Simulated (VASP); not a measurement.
# P (Pm-3m) in VASP: single point with LDA

Aim: the single point of P with LDA.

All numbers are computed with VASP 6.6.1; they aren't measurements. Logs are shortened: lines on timing, memory, paths and dates and some standing lists are left out, and cuts for length are marked.

### Step 1. The cell of the first run

The structure is cubic, space group Pm-3m (No. 221). The conventional cell has a = 4.641 Å, b = 4.641 Å, c = 4.641 Å, α = 90.00°, β = 90.00°, γ = 90.00°.

This isn't the form of P at room conditions, which is orthorhombic.

### Step 2. Single point, LDA

INCAR reads:

```
  ALGO = Normal
  EDIFF = 1E-6
  ENCUT = 500
  GGA_COMPAT = F
  ISIF = 2
  ISMEAR = -1
  LASPH = T
  LCHARG = T
  LELF = T
  LREAL = F
  LVHAR = T
  LWAVE = F
  NBANDS = 8
  NELM = 120
  PREC = Accurate
  SIGMA = 0.15
```

KPOINTS reads:

```
k-points
0
Gamma
  5 5 5
```

POSCAR reads:

```
P
1.0
    4.6409210000      0.0000000000      0.0000000000
    0.0000000000      4.6409210000      0.0000000000
    0.0000000000      0.0000000000      4.6409210000
P
1
Direct
    0.0000000000      0.0000000000      0.0000000000
```

Potentials or basis: VASP PAW LDA potentials, release 64 (P).

Started as:

```console
$ cat potpaw_LDA.64/P/POTCAR > POTCAR
$ mpirun -np 1 vasp_std > vasp.out
```

OUTCAR:

```text
EDIFF = 1E-6
   ENCUT = 500
   ISIF = 2
   ISMEAR = -1
   LASPH = T
   LREAL = F
   NELM = 120
   PREC = Accurate

 ion  position               nearest neighbor table
   1  0.000  0.000  0.000-

  LATTYP: Found a simple cubic cell.
 ALAT       =     4.6409210000

  Lattice vectors:

 A1 = (   4.6409210000,   0.0000000000,   0.0000000000)
 A2 = (   0.0000000000,   4.6409210000,   0.0000000000)
 A3 = (   0.0000000000,   0.0000000000,   4.6409210000)

Analysis of symmetry for initial positions (statically):
=====================================================================
 Subroutine PRICEL returns:
 Original cell was already a primitive cell.

 Routine SETGRP: Setting up the symmetry group for a
 simple cubic supercell.

 Subroutine GETGRP returns: Found 48 space group operations
 (whereof 48 operations were pure point group operations)
 out of a pool of 48 trial point group operations.

The static configuration has the point symmetry O_h .

Analysis of symmetry for dynamics (positions and initial velocities):
=====================================================================
 Subroutine PRICEL returns:
 Original cell was already a primitive cell.

 Routine SETGRP: Setting up the symmetry group for a
 simple cubic supercell.

 Subroutine GETGRP returns: Found 48 space group operations
 (whereof 48 operations were pure point group operations)
 out of a pool of 48 trial point group operations.

The dynamic configuration has the point symmetry O_h .

 Subroutine INISYM returns: Found 48 space group operations
 (whereof 48 operations are pure point group operations),
 and found     1 'primitive' translations

----------------------------------------------------------------------------------------

                                     Primitive cell

  volume of cell :      99.9568

  direct lattice vectors                    reciprocal lattice vectors
     4.640921000  0.000000000  0.000000000     0.215474472  0.000000000  0.000000000
     0.000000000  4.640921000  0.000000000     0.000000000  0.215474472  0.000000000
     0.000000000  0.000000000  4.640921000     0.000000000  0.000000000  0.215474472

  length of vectors
     4.640921000  4.640921000  4.640921000     0.215474472  0.215474472  0.215474472

  position of ions in fractional coordinates (direct lattice)
     0.000000000  0.000000000  0.000000000

  ion indices of the primitive-cell ions
   primitive index   ion index
                 1           1

----------------------------------------------------------------------------------------

 KPOINTS: k-points

Automatic generation of k-mesh.
 Grid dimensions read from file:
 generate k-points for:    5    5    5

 Generating k-lattice:

  Cartesian coordinates                     Fractional coordinates (reciprocal lattice)
     0.043094894  0.000000000  0.000000000     0.200000000  0.000000000  0.000000000
     0.000000000  0.043094894  0.000000000     0.000000000  0.200000000  0.000000000
     0.000000000  0.000000000  0.043094894     0.000000000  0.000000000  0.200000000

  Length of vectors
     0.043094894  0.043094894  0.043094894

  Shift w.r.t. Gamma in fractional coordinates (k-lattice)
     0.000000000  0.000000000  0.000000000

 Subroutine IBZKPT returns following result:
 ===========================================

 Found     10 irreducible k-points:

 Following reciprocal coordinates:
            Coordinates               Weight
  0.000000  0.000000  0.000000      1.000000
  0.200000  0.000000  0.000000      6.000000
  0.400000  0.000000  0.000000      6.000000
  0.200000  0.200000  0.000000     12.000000
  0.400000  0.200000  0.000000     24.000000
  0.400000  0.400000  0.000000     12.000000
  0.200000  0.200000  0.200000      8.000000
  0.400000  0.200000  0.200000     24.000000
  0.400000  0.400000  0.200000     24.000000
  0.400000  0.400000  0.400000      8.000000
   k-points           NKPTS =     10   k-points in BZ     NKDIM =     10   number of bands    NBANDS=      8
   number of dos      NEDOS =    301   number of ions     NIONS =      1
   total plane-waves  NPLWV =  46656
   dimension x,y,z NGX =    36 NGY =   36 NGZ =   36
   dimension x,y,z NGXF=    72 NGYF=   72 NGZF=   72
   ions per type =               1
   NGX,Y,Z   is equivalent  to a cutoff of  12.90, 12.90, 12.90 a.u.
   NGXF,Y,Z  is equivalent  to a cutoff of  25.79, 25.79, 25.79 a.u.
 SYSTEM =  unknown system
   PREC   = accura    normal or accurate (medium, high low for compatibility)
   ISTART =      0    job   : 0-new  1-cont  2-samecut
   ICHARG =      2    charge: 1-file 2-atom 10-const
   ISPIN  =      1    spin polarized calculation?
   LNONCOLLINEAR =      F non collinear calculations
   LSORBIT =      F    spin-orbit coupling
   LASPH  =      T    aspherical Exc in radial PAW
   ENCUT  =  500.0 eV  36.75 Ry    6.06 a.u.   8.46  8.46  8.46*2*pi/ulx,y,z
   NELM   =    120;   NELMIN=  2; NELMDL= -5     # of ELM steps
   EDIFF  = 0.1E-05   stopping-criterion for ELM
   LREAL  =      F    real-space projection
   EDIFFG = 0.1E-04   stopping-criterion for IOM
   NSW    =      0    number of steps for IOM
   IBRION =     -1    ionic relax: 0-MD 1-quasi-New 2-CG
   NFREE  =      0    steps in history (QN), initial steepest desc. (CG)
   ISIF   =      2    stress and relaxation
   ISYM   =      2    0-nonsym 1-usesym 2-fastsym
   POTIM  = 0.5000    time-step for ionic-motion
   TEBEG  =    0.0;   TEEND  =   0.0 temperature during run
   PSTRESS=    0.0 pullay stress
   NELECT =       5.0000    total number of electrons
   NUPDOWN=      -1.0000    fix difference up-down
   EMIN   =  10.00;   EMAX   =-10.00  energy-range for DOS
   EFERMI =   0.00;   METHOD = LEGACY
   ISMEAR =    -1;   SIGMA  =   0.15  broadening in eV -4-tet -1-fermi 0-gaus
   EFERMI_NEDOS =   21; number of points for ismear=-14 and -15
   IALGO  =     38    algorithm
   IMIX   =      4    mixing-type and parameters
     AMIX     =   0.40;   BMIX     =  1.00
     AMIX_MAG =   1.60;   BMIX_MAG =  1.00
  volume/ion in A,a.u.               =      99.96       674.54
  Fermi-wavevector in a.u.,A,eV,Ry     =   0.603199  1.139881  4.950468  0.363849
  Thomas-Fermi vector in A             =   1.656091
   LORBIT       =      0    0 simple, 1 ext, 2 COOP (PROOUT), +10 PAW based schemes
   GGA     = CA    functional components
   LHFCALC =     F    Hartree Fock is set to
   AEXX    =    0.0000 exact exchange contribution
   IVDW    =     0    specifies the selected vdW correction
   LEPSILON=     F    determine dielectric tensor
   LRPA    =     F    only Hartree local field effects (RPA)
 non-spin polarized calculation
  energy-cutoff  :      500.00
  volume of cell :       99.96
 maximum number of plane-waves:      2550
 NGX is ok and might be reduce to    36
   NGX = 17   NGY = 17   NGZ = 17

 number of electron       5.0000001 magnetization

 Free energy of the ion-electron system (eV)
  ---------------------------------------------------
  ext. energy  EPLUGINS =         0.00000000
  ---------------------------------------------------
  free energy    TOTEN  =        -1.04375116 eV

  energy without entropy =       -0.66092622  energy(sigma->0) =       -0.85233869

 E-fermi :  -3.6448     XC(G=0):  -4.6955

 val. band max:       -3.6459139332   @ k =   0.2000   0.2000   0.2000
 cond. band min:      -3.5843865465   @ k =   0.2000   0.2000   0.0000
 fundamental gap:      0.0615273867
 Fermi energy:        -3.6447524620

 k-point     1 :       0.0000    0.0000    0.0000
  band No.  band energies     occupation
      1     -12.2265      2.00000
      2      -3.3088      0.19249
      3      -3.3088      0.19249
      4      -3.3088      0.19249
      5       0.5280      0.00000
      6       3.5908      0.00000
      7       3.5908      0.00000
      8       7.5927      0.00000

 k-point     2 :       0.2000    0.0000    0.0000
  band No.  band energies     occupation
      1     -12.1974      2.00000
      2      -3.6701      1.08431
      3      -3.2780      0.15960
      4      -3.2780      0.15960
      5       0.9983      0.00000
      6       3.7669      0.00000
      7       3.8301      0.00000
      8       6.3688      0.00000

 k-point     3 :       0.4000    0.0000    0.0000
  band No.  band energies     occupation
      1     -12.1490      2.00000
      2      -4.1446      1.93103
      3      -3.2267      0.11606
      4      -3.2267      0.11606
      5       1.9265      0.00000
      6       3.3387      0.00000
      7       4.1357      0.00000
      8       5.5670      0.00000

 k-point     4 :       0.2000    0.2000    0.0000
  band No.  band energies     occupation
      1     -12.1689      2.00000
      2      -3.6611      1.05448
      3      -3.5844      0.80145
      4      -3.2483      0.13280
      5       1.4291      0.00000
      6       3.8341      0.00000
      7       4.1516      0.00000
      8       5.3115      0.00000

 k-point     5 :       0.4000    0.2000    0.0000
  band No.  band energies     occupation
      1     -12.1217      2.00000
      2      -4.0840      1.89843
      3      -3.5433      0.67424
      4      -3.1988      0.09732
      5       2.2670      0.00000
      6       3.2097      0.00000
      7       4.4847      0.00000
      8       5.1151      0.00000

 k-point     6 :       0.4000    0.4000    0.0000
  band No.  band energies     occupation
      1     -12.0763      2.00000
      2      -3.9893      1.81721
      3      -3.9658      1.78952
      4      -3.1525      0.07241
      5       2.2175      0.00000
      6       3.5024      0.00000
      7       4.8334      0.00000
      8       5.0759      0.00000

 k-point     7 :       0.2000    0.2000    0.2000
  band No.  band energies     occupation
      1     -12.1411      2.00000
      2      -3.6459      1.00387
      3      -3.5445      0.67770
      4      -3.5445      0.67770
      5       1.8041      0.00000
      6       4.2099      0.00000
      7       4.2099      0.00000
      8       5.1026      0.00000

 k-point     8 :       0.4000    0.2000    0.2000
  band No.  band energies     occupation
      1     -12.0949      2.00000
      2      -4.0266      1.85454
      3      -3.5299      0.63485
      4      -3.4774      0.49369
      5       2.4662      0.00000
      6       3.5251      0.00000
      7       4.1962      0.00000
      8       5.0368      0.00000

 k-point     9 :       0.4000    0.4000    0.2000
  band No.  band energies     occupation
      1     -12.0505      2.00000
      2      -3.9373      1.75096
      3      -3.9153      1.71715
      4      -3.4373      0.40101
      5       2.4192      0.00000
      6       3.7532      0.00000
      7       4.0597      0.00000
      8       4.8838      0.00000

 k-point    10 :       0.4000    0.4000    0.4000
  band No.  band energies     occupation
      1     -12.0077      2.00000
      2      -3.8551      1.60500
      3      -3.8292      1.54759
      4      -3.8292      1.54759
      5       2.8046      0.00000
      6       3.2801      0.00000
      7       3.2801      0.00000
      8       5.6558      0.00000

------------------------ aborting loop because EDIFF is reached ----------------------------------------

  FORCE on cell =-STRESS in cart. coord.  units (eV):
  Direction    XX          YY          ZZ          XY          YZ          ZX
  --------------------------------------------------------------------------------------
  -------------------------------------------------------------------------------------
  Total       -1.2167553     -1.2167553     -1.2167553      0.0000000      0.0000000      0.0000000
  in kB      -19.5029947    -19.5029947    -19.5029947      0.0000000      0.0000000      0.0000000
  external PRESSURE =     -19.5029947 kB  Pullay stress =       0.0000000 kB

 VOLUME and BASIS-vectors are now :
 -----------------------------------------------------------------------------
  energy-cutoff  :      500.00
  volume of cell :       99.96
      direct lattice vectors                 reciprocal lattice vectors
     4.640921000  0.000000000  0.000000000     0.215474472  0.000000000  0.000000000
     0.000000000  4.640921000  0.000000000     0.000000000  0.215474472  0.000000000
     0.000000000  0.000000000  4.640921000     0.000000000  0.000000000  0.215474472

 POSITION                                       TOTAL-FORCE (eV/Angst)
 -----------------------------------------------------------------------------------
      0.00000      0.00000      0.00000         0.000000      0.000000      0.000000
 -----------------------------------------------------------------------------------
    total drift:                                0.000000     -0.000000      0.000000

  FREE ENERGIE OF THE ION-ELECTRON SYSTEM (eV)
  ---------------------------------------------------
  free  energy   TOTEN  =        -1.0437511641 eV

  energy  without entropy=       -0.6609262183  energy(sigma->0) =       -0.85233869
```

Run time: 16 s. Hardware: 1 thread of AMD EPYC 7R43 (Zen 3), shared host; peak memory 0.12 GiB.

Results:

```yaml
Free_energy: -1.0438 eV
Pressure: -2.0 GPa
Band_gap_on_the_k_mesh: zero (an odd number of electrons rules out a gap without spin polarisation)
```

Levels at points of the mesh, in eV from the Fermi level:
| k point | band 1 | band 2 | band 3 | band 4 | band 5 | band 6 | band 7 |
| --- | --- | --- | --- | --- | --- | --- | --- |
| (0.00, 0.00, 0.00) | -8.58 | 0.34 | 0.34 | 0.34 | 4.17 | 7.24 | 7.24 |
